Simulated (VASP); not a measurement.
# GaSb (Imm2) in VASP: single point with PBEsol

Aim: the single point of GaSb with PBEsol.

Everything below comes from runs of VASP 6.6.1. Logs are shortened: lines on timing, memory, paths and dates and some standing lists are left out, and cuts for length are marked.

## (1) The cell of the first run

It takes space group Imm2 (No. 44, orthorhombic). Conventional cell: a = 4.278 Å, b = 4.347 Å, c = 6.050 Å, α = 90.00°, β = 90.00°, γ = 90.00°. Ga (site symmetry mm2) has 4 Sb at 2.63 to 2.64 Å within 3.5 Å. Within 3.5 Å of Sb (site symmetry mm2) lie 4 Ga at 2.63 to 2.64 Å.

## (2) Single point, PBEsol, non-collinear spin, zero start, spin-orbit coupling

INCAR reads:

```
SYSTEM = GaSb
ALGO = Normal
EDIFF = 1E-6
ENCUT = 500
GGA = PS
GGA_COMPAT = .False.
ISIF = 2
ISMEAR = 0
LASPH = .True.
LCHARG = .False.
LORBIT = 11
LORBMOM = .True.
LREAL = .False.
LSORBIT = .True.
LWAVE = .False.
MAGMOM = 0 0 0 0 0 0
NBANDS = 30
NELM = 200
PREC = Accurate
SIGMA = 0.01
```

KPOINTS reads:

```
k-points
0
Gamma
  10 10 10
  0 0 0
```

POSCAR reads:

```
GaSb
1.0
    0.0244453635      3.0495590992      3.0251137357
    3.0495590992      0.0244453635      3.0251137357
    3.0740044627      3.0740044627      0.0000000000
Ga Sb
1 1
Direct
    0.0012325626      0.0012325626     -0.0012325626
    0.2487674374      0.2487674374      0.2512325626
```

Potentials or basis: VASP PAW PBE potentials, release 64 (Ga_d, Sb).

Started as:

```
> cat potpaw_PBE.64/Ga_d/POTCAR potpaw_PBE.64/Sb/POTCAR > POTCAR
> mpirun -np 1 vasp_ncl > vasp.out
```

OUTCAR:

```text
SYSTEM = GaSb
   EDIFF = 1E-6
   ENCUT = 500
   GGA = PS
   ISIF = 2
   ISMEAR = 0
   LASPH = .True.
   LORBIT = 11
   LREAL = .False.
   LSORBIT = .True.
   NELM = 200
   PREC = Accurate

 ion  position               nearest neighbor table
   1  0.001  0.001  0.999-   2 2.63   2 2.63   2 2.64   2 2.64
   2  0.249  0.249  0.251-   1 2.63   1 2.63   1 2.64   1 2.64

  LATTYP: Found a body centered orthorhombic cell.
 ALAT       =     4.2781568727
 B/A-ratio  =     1.0161616161
 C/A-ratio  =     1.4142135624

  Lattice vectors:

 A1 = (   3.0495590992,   0.0244453635,  -3.0251137357)
 A2 = (  -3.0495590992,  -0.0244453635,  -3.0251137357)
 A3 = (   0.0244453635,   3.0495590992,   3.0251137357)

Analysis of symmetry for initial positions (statically):
=====================================================================
 Subroutine PRICEL returns:
 Original cell was already a primitive cell.

 Routine SETGRP: Setting up the symmetry group for a
 body centered orthorhombic supercell.

 Subroutine GETGRP returns: Found  4 space group operations
 (whereof  4 operations were pure point group operations)
 out of a pool of  8 trial point group operations.

The static configuration has the point symmetry C_2v.

Analysis of symmetry for dynamics (positions and initial velocities):
=====================================================================
 Subroutine PRICEL returns:
 Original cell was already a primitive cell.

 Routine SETGRP: Setting up the symmetry group for a
 body centered orthorhombic supercell.

 Subroutine GETGRP returns: Found  4 space group operations
 (whereof  4 operations were pure point group operations)
 out of a pool of  8 trial point group operations.

The dynamic configuration has the point symmetry C_2v.

Analysis of structural, dynamic, and magnetic symmetry:
=====================================================================
 Subroutine PRICEL returns:
 Original cell was already a primitive cell.

 Routine SETGRP: Setting up the symmetry group for a
 body centered orthorhombic supercell.

 Subroutine GETGRP returns: Found  4 space group operations
 (whereof  4 operations were pure point group operations)
 out of a pool of  8 trial point group operations.

The overall configuration has the point symmetry C_2v.

 Subroutine INISYM returns: Found  4 space group operations
 (whereof  4 operations are pure point group operations),
 and found     1 'primitive' translations

----------------------------------------------------------------------------------------

                                     Primitive cell

  volume of cell :      56.2624

  direct lattice vectors                    reciprocal lattice vectors
     0.024445364  3.049559099  3.025113736    -0.165283042  0.165283042  0.165283042
     3.049559099  0.024445364  3.025113736     0.165283042 -0.165283042  0.165283042
     3.074004463  3.074004463  0.000000000     0.162654286  0.162654286 -0.165283042

  length of vectors
     4.295546693  4.295546693  4.347298802     0.286278626  0.286278626  0.283251332

  position of ions in fractional coordinates (direct lattice)
     0.001232563  0.001232563  0.998767437
     0.248767437  0.248767437  0.251232563

  ion indices of the primitive-cell ions
   primitive index   ion index
                 1           1
                 2           2

----------------------------------------------------------------------------------------

 KPOINTS: k-points

Automatic generation of k-mesh.
 Grid dimensions read from file:
 generate k-points for:   10   10   10

 Generating k-lattice:

  Cartesian coordinates                     Fractional coordinates (reciprocal lattice)
    -0.016528304  0.016528304  0.016528304     0.100000000 -0.000000000  0.000000000
     0.016528304 -0.016528304  0.016528304    -0.000000000  0.100000000  0.000000000
     0.016265429  0.016265429 -0.016528304    -0.000000000 -0.000000000  0.100000000

  Length of vectors
     0.028627863  0.028627863  0.028325133
[... 96 lines left out ...]

 Free energy of the ion-electron system (eV)
  ---------------------------------------------------
  ext. energy  EPLUGINS =         0.00000000
  ---------------------------------------------------
  free energy    TOTEN  =        -8.21618398 eV

  energy without entropy =       -8.21618398  energy(sigma->0) =       -8.21618398

 E-fermi :   5.1418     XC(G=0):  -9.3419

 val. band max:        5.1025420959   @ k =   0.0000   0.0000   0.0000
 cond. band min:       5.1809890932   @ k =   0.0000   0.0000   0.0000
 fundamental gap:      0.0784469973
 Fermi energy:         5.1417853130

 k-point     1 :       0.0000    0.0000    0.0000
  band No.  band energies     occupation
      1     -10.3774      1.00000
      2     -10.3774      1.00000
      3     -10.3765      1.00000
      4     -10.3765      1.00000
      5      -9.9432      1.00000
      6      -9.9432      1.00000
[... 781 lines left out ...]
     29      12.5067      0.00000
     30      12.5178      0.00000

 [... further k-points ...]

------------------------ aborting loop because EDIFF is reached ----------------------------------------

  FORCE on cell =-STRESS in cart. coord.  units (eV):
  Direction    XX          YY          ZZ          XY          YZ          ZX
  --------------------------------------------------------------------------------------
  -------------------------------------------------------------------------------------
  Total        0.2757823      0.2757823      0.3924296     -0.2208564      0.0000000      0.0000000
  in kB        7.8534246      7.8534246     11.1751762     -6.2893040      0.0000000      0.0000000
  external PRESSURE =       8.9606751 kB  Pullay stress =       0.0000000 kB

 VOLUME and BASIS-vectors are now :
 -----------------------------------------------------------------------------
  energy-cutoff  :      500.00
  volume of cell :       56.26
      direct lattice vectors                 reciprocal lattice vectors
     0.024445364  3.049559099  3.025113736    -0.165283042  0.165283042  0.165283042
     3.049559099  0.024445364  3.025113736     0.165283042 -0.165283042  0.165283042
     3.074004463  3.074004463  0.000000000     0.162654286  0.162654286 -0.165283042

 POSITION                                       TOTAL-FORCE (eV/Angst)
 -----------------------------------------------------------------------------------
      3.07400      3.07400      0.00746        -0.000000     -0.000000      0.002679
      1.53700      1.53700      1.50510         0.000000      0.000000     -0.002679
 -----------------------------------------------------------------------------------
    total drift:                                0.000002      0.000002      0.001238

  FREE ENERGIE OF THE ION-ELECTRON SYSTEM (eV)
  ---------------------------------------------------
  free  energy   TOTEN  =        -8.2161839770 eV

  energy  without entropy=       -8.2161839770  energy(sigma->0) =       -8.21618398

 orbital moment (x)

 # of ion     p       d       tot
 ----------------------------------------
  1         0.000   0.000   0.000
  2        -0.000  -0.000  -0.000
 ----------------------------------------
           -0.000   0.000  -0.000

 orbital moment (y)

 # of ion     p       d       tot
 ----------------------------------------
  1        -0.000  -0.000  -0.000
  2         0.000   0.000   0.000
 ----------------------------------------
           -0.000  -0.000  -0.000

 orbital moment (z)

 # of ion     p       d       tot
 ----------------------------------------
  1         0.000  -0.000  -0.000
  2         0.000   0.000   0.000
 ----------------------------------------
            0.000  -0.000  -0.000

 Spin-Orbit-Coupling matrix elements

 Ion:    1  E_soc:     -0.0127835
 l=   1
     0.0000000    -0.0013161    -0.0013047
    -0.0013161     0.0000000    -0.0013161
    -0.0013047    -0.0013161     0.0000000
 l=   2
     0.0000000    -0.0001533     0.0000000    -0.0001533    -0.0006643
    -0.0001533     0.0000000    -0.0004984    -0.0001545    -0.0001663
     0.0000000    -0.0004984     0.0000000    -0.0004984     0.0000000
    -0.0001533    -0.0001545    -0.0004984     0.0000000    -0.0001663
    -0.0006643    -0.0001663     0.0000000    -0.0001663     0.0000000
 l=   3
     0.0000000     0.0000000     0.0000000     0.0000000     0.0000000     0.0000000     0.0000000
     0.0000000     0.0000000     0.0000000     0.0000000     0.0000000     0.0000000     0.0000000
     0.0000000     0.0000000     0.0000000     0.0000000     0.0000000     0.0000000     0.0000000
     0.0000000     0.0000000     0.0000000     0.0000000     0.0000000     0.0000000     0.0000000
     0.0000000     0.0000000     0.0000000     0.0000000     0.0000000     0.0000000     0.0000000
     0.0000000     0.0000000     0.0000000     0.0000000     0.0000000     0.0000000     0.0000000
     0.0000000     0.0000000     0.0000000     0.0000000     0.0000000     0.0000000     0.0000000

 Ion:    2  E_soc:     -0.1235082
 l=   1
     0.0000000    -0.0204819    -0.0203458
    -0.0204819     0.0000000    -0.0204819
    -0.0203458    -0.0204819     0.0000000
 l=   2
     0.0000000    -0.0000566     0.0000000    -0.0000566    -0.0000918
    -0.0000566     0.0000000    -0.0000684    -0.0000565    -0.0000230
     0.0000000    -0.0000684     0.0000000    -0.0000684     0.0000000
    -0.0000566    -0.0000565    -0.0000684     0.0000000    -0.0000230
    -0.0000918    -0.0000230     0.0000000    -0.0000230     0.0000000
 l=   3
     0.0000000     0.0000000     0.0000000     0.0000000     0.0000000     0.0000000     0.0000000
     0.0000000     0.0000000     0.0000000     0.0000000     0.0000000     0.0000000     0.0000000
     0.0000000     0.0000000     0.0000000     0.0000000     0.0000000     0.0000000     0.0000000
     0.0000000     0.0000000     0.0000000     0.0000000     0.0000000     0.0000000     0.0000000
     0.0000000     0.0000000     0.0000000     0.0000000     0.0000000     0.0000000     0.0000000
     0.0000000     0.0000000     0.0000000     0.0000000     0.0000000     0.0000000     0.0000000
     0.0000000     0.0000000     0.0000000     0.0000000     0.0000000     0.0000000     0.0000000

 total charge

# of ion       s       p       d       tot
------------------------------------------
    1        0.911   0.780   9.964  11.656
    2        1.130   1.347   0.029   2.506
--------------------------------------------------
tot          2.041   2.127   9.993  14.162

 magnetization (x)

# of ion       s       p       d       tot
------------------------------------------
    1       -0.000   0.000   0.000  -0.000
    2        0.000  -0.000   0.000  -0.000
--------------------------------------------------
tot         -0.000  -0.000   0.000  -0.000

 magnetization (y)

# of ion       s       p       d       tot
------------------------------------------
    1        0.000   0.000   0.000   0.000
    2        0.000   0.000   0.000   0.000
--------------------------------------------------
tot          0.000   0.000   0.000   0.000

 magnetization (z)

# of ion       s       p       d       tot
------------------------------------------
    1        0.000   0.000   0.000   0.000
    2        0.000   0.000   0.000   0.000
--------------------------------------------------
tot          0.000   0.000   0.000   0.000
```

Run time: 19 min. Hardware: 1 thread of Intel Xeon 8259CL, shared host; peak memory 0.8 GiB.

What came out:

```
Free energy                                           : -8.2162 eV
Pressure                                              : 0.9 GPa
Net moment                                            : 0.00 μB per cell
Valence electrons inside the program's atomic spheres : Ga 11.66; Sb 2.51
```

Forces on the atoms (eV/Å):
```
Ga   0.000  0.000  0.003
Sb   0.000  0.000 -0.003
```

Stress tensor (GPa, compression positive):
```
 0.79 -0.63  0.00
-0.63  0.79  0.00
 0.00  0.00  1.12
```

Moments on the atoms (μB; x, y, z):
```
Ga  0.00 0.00 0.00
Sb  0.00 0.00 0.00
```

Caveat: the PAW data sets were made with another functional, which shifts forces and pressure a little.
